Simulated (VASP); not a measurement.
Runs of VASP 6.6.1 on CsSi2N3. The structure is that of space group P6/mmm (No. 191), or close to it. The cells are those of the table. The cell was generated, and may not be a known phase.

| task | spin | cell | k mesh | cutoff (eV) | gap on the mesh (eV) | pressure (GPa) | moment (μB) |
| --- | --- | --- | --- | --- | --- | --- | --- |
| relaxation of cell and atoms | off | relaxed from a = 5.445, b = 5.445, c = 2.737 Å, angles 90.0, 90.0, 120.0°, 6 atoms | 6 × 6 × 6 | 600 | none | 0.2 | - |
| single point | collinear, ferromagnetic start | a = 5.627, b = 5.627, c = 4.240 Å, angles 90.0, 90.0, 120.0°, 6 atoms | 6 × 6 × 4 | 520 | none | (a) | 0.77 |
| single point | off | a = 5.443, b = 5.443, c = 2.741 Å, angles 90.0, 90.0, 120.0°, 6 atoms | 12 × 12 × 14 | 520 | none | 0.9 | - |
| single point | collinear, ferromagnetic start | a = 5.445, b = 5.445, c = 2.737 Å, angles 90.0, 90.0, 120.0°, 6 atoms | 6 × 6 × 4 | 520 | none | 0.7 | (b) |
| single point | off | a = 5.439, b = 5.439, c = 2.742 Å, angles 90.0, 90.0, 120.0°, 6 atoms | 6 × 6 × 6 | 520 | none | 1.0 | - |

Alike in all rows: level PBE; potentials or basis VASP PAW PBE potentials, release 64 (Cs_sv, Si, N); smearing gaussian 0.1 eV.

Task: Estimate the missing entries.

Result: (a) -12.8; (b) 0.00.

Caveats: some runs use coarse meshes; spin-orbit coupling is left out, which moves the levels of the heavy elements; semilocal functionals underestimate gaps, and a narrow one can read as zero (at least some runs); a moment this small can come from the mesh or the smearing (at least some runs).

A k mesh can miss the band edges, and the runs leave out spin-orbit coupling on Cs.

A gap of «none» marks levels without a gap at the run's occupations.

Wall time of the runs with 6 atoms in the input: PBE cell relaxation, 2.6 min; PBE single point (4 runs), 62 s to 5.1 min each. They ran on one MPI rank of Intel Xeon 8259CL. Launch command: `mpirun -np 1 vasp_std > vasp.out`. Each time covers all that its run computed. The hosts were shared with other jobs, which can slow a run.
